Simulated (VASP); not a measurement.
Input of a VASP 6.6.1 run:

Contents of INCAR:

```
SYSTEM = BP
PREC = Accurate
ENCUT = 520
EDIFF = 1E-6
ISMEAR = 0
SIGMA = 0.05
LREAL = .False.
LASPH = .True.
NELM = 100
ALGO = Normal
ISIF = 2
LWAVE = .False.
LCHARG = .False.
NBANDS = 11
```

File KPOINTS:

```
Automatic mesh
0
Gamma
  10 10 10
  0 0 0
```

The input POSCAR:

```
BP
1.0
   -0.0113450000      2.2690000000      2.2690000000
    2.2576550000      0.0000000000      2.2576550000
    2.2690000000      2.2690000000     -0.0113450000
B P
1 1
Direct
    0.0000000000      0.0000000000      0.0000000000
    0.7500000000      0.7500000000      0.7500000000
```

Potentials or basis: VASP PAW LDA potentials, release 64 (B, P).

Run with:

```sh
$ cat potpaw_LDA.64/B/POTCAR potpaw_LDA.64/P/POTCAR > POTCAR
$ mpirun -np 1 vasp_std > vasp.out
```

(1) Estimate the band gap on the k mesh.

(2) Predict the pressure.

(3) Predict the largest force.

## Answers

(1) 1.17 eV, indirect (least direct gap 3.26 eV).

(2) -5.3 GPa.

(3) 0.067 eV/Å.

Caveat: the cell differs from its parent crystal (strain -0.0100 x Voigt [0, 0, 0, 0, 1, 0]).

Time and hardware: the LDA single point behind this (2 atoms in its input) took 12 s (wall time) on one MPI rank of Intel Xeon 6975P-C (Granite Rapids). The host was shared with other jobs, which can slow a run.
